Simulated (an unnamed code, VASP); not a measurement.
SiO2: VASP beside the unnamed code

Contents of INCAR:

```
PREC = Accurate ; ENCUT = 600
EDIFF = 1E-6 ; ISMEAR = -1
SIGMA = 0.05 ; LREAL = False
LASPH = True ; NELM = 120
ALGO = Normal ; ISIF = 2
LWAVE = False ; LCHARG = True
GGA = PE ; LELF = True
LVHAR = True ; NBANDS = 44
GGA_COMPAT = False
```

Contents of KPOINTS:

```
regular mesh
0
Gamma
  1 2 2
```

The input POSCAR:

```
SiO2
1.0
    8.2770600300      0.0000000000      0.0000000000
    0.0000000000      4.4043379700      2.4810154021
    0.0000000000     -4.4043379700      2.4810154021
Si O
4 8
Direct
    0.0626709400      0.6597634300      0.3313265200
    0.5626709400      0.3313265200      0.6597634300
    0.4373290600      0.6597634300      0.3313265200
    0.9373290600      0.3313265200      0.6597634300
    0.9566802700      0.9680721200      0.5346744700
    0.5000000000      0.3965832200      0.3965832200
    0.0433197300      0.5346744700      0.9680721200
    0.7500000000      0.4263874800      0.7387680100
    0.4566802700      0.5346744700      0.9680721200
    0.2500000000      0.7387680100      0.4263874800
    0.5433197300      0.9680721200      0.5346744700
    0.0000000000      0.3965832200      0.3965832200
```

The input input.yaml:

```yaml
crystal:
  lattice:
    - [8.27706003, 0.0, 0.0]
    - [0.0, 4.40433797, 2.4810154021]
    - [0.0, -4.40433797, 2.4810154021]
  atoms:
    - { symbol: Si, position: [0.06267094, 0.65976343, 0.33132652] }
    - { symbol: Si, position: [0.56267094, 0.33132652, 0.65976343] }
    - { symbol: Si, position: [0.43732906, 0.65976343, 0.33132652] }
    - { symbol: Si, position: [0.93732906, 0.33132652, 0.65976343] }
    - { symbol: O, position: [0.95668027, 0.96807212, 0.53467447] }
    - { symbol: O, position: [0.5, 0.39658322, 0.39658322] }
    - { symbol: O, position: [0.04331973, 0.53467447, 0.96807212] }
    - { symbol: O, position: [0.75, 0.42638748, 0.73876801] }
    - { symbol: O, position: [0.45668027, 0.53467447, 0.96807212] }
    - { symbol: O, position: [0.25, 0.73876801, 0.42638748] }
    - { symbol: O, position: [0.54331973, 0.96807212, 0.53467447] }
    - { symbol: O, position: [0.0, 0.39658322, 0.39658322] }
hamiltonian:
  xc: pbe
  pseudopotentials: { kind: paw }
kpoints:
  mp_grid: { grid: [1, 2, 2] }
scf:
  occupations: { method: fermi_dirac, width: 0.05 }
output:
  forces: true
  stress: true
  eigenvalues: true
```

Alike in both runs: task single point; functional PBE; k mesh 1 × 2 × 2; occupations fermi-dirac, width 0.05 eV; no spin polarisation.

|  | VASP | unnamed code |
| --- | --- | --- |
| version | VASP 6.6.1 | unnamed code |
| potentials or method | VASP PAW PBE potentials, release 64 (Si, O) | unnamed-code PAW |
| plane-wave cutoff (eV) | 600 | 420 |
| valence electrons in the cell | 64 | 64 |

|  | VASP | unnamed code | unnamed code less VASP |
| --- | --- | --- | --- |
| gap on the k mesh at the Fermi level (eV) | 5.80 | 5.80 | -0.002 |
| least direct gap on the mesh (eV) | 5.80 | 5.80 | -0.002 |
| pressure (GPa) | 4.3 | 4.4 | +0.12 |
| traceless stress, the component that is largest in VASP (GPa) | 0.11 | 0.12 | +0.013 |
| rms of the force components (eV/Å) | 0.121 | 0.124 | +0.0033 |

Atom by atom the forces differ by 0.004 eV/Å (rms over components). With one functional, cell and mesh, what is left measures potentials, basis and numerics.

The k mesh is coarse, so the values compare programs but aren't converged.

How long it took:

|  | VASP | unnamed code |
| --- | --- | --- |
| wall time | not given | 0.67 s |
| run on | 1 core | 4 threads |
| processor | virtual AMD Turin | Arm Neoverse V1 |
| launch command | `mpirun -np 1 vasp_std > vasp.out` | `dft run input.yaml --threads 4 --pin off --max-ram 11264MiB --backend cpu --events-out ev --progress --plain --runs-dir out` |

Each run was timed once on a host shared with other jobs, which can slow it. A time includes anything else that the run computed. The unnamed code was a development build.
